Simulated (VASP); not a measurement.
A run of VASP 6.6.1:

File INCAR:

```
SYSTEM = C
PREC = Accurate ; ENCUT = 600
EDIFF = 1E-6 ; ISMEAR = 0
SIGMA = 0.1 ; LREAL = .False.
LASPH = .True. ; NELM = 120
ALGO = Normal ; ISIF = 2
LWAVE = .False. ; LCHARG = .False.
GGA = PE ; NBANDS = 8
GGA_COMPAT = .False.
```

The input KPOINTS:

```
Automatic mesh
0
Gamma
  32 32 28
  0 0 0
```

File POSCAR:

```
C
1.0
    1.6844017077      0.0000000000      0.0000000000
    0.0000000000      1.6844017077      0.0000000000
    0.0000000000      0.0000000000      2.0493214395
C
1
Direct
    0.0000000000      0.0000000000      0.0000000000
```

Potentials or basis: VASP PAW PBE potentials, release 64 (C).

Command:

```sh
$ cat potpaw_PBE.64/C/POTCAR > POTCAR
$ mpirun -np 1 vasp_std > vasp.out
```

Hardware: 1 thread of Intel Xeon 8481C (shared host).

**Question.** How long does it take, and how much memory?

**Answer.** It took 75 s on 1 thread of Intel Xeon 8481C, on a shared host, peak memory 0.21 GiB. Counts: scf iterations 10, k points 2295.
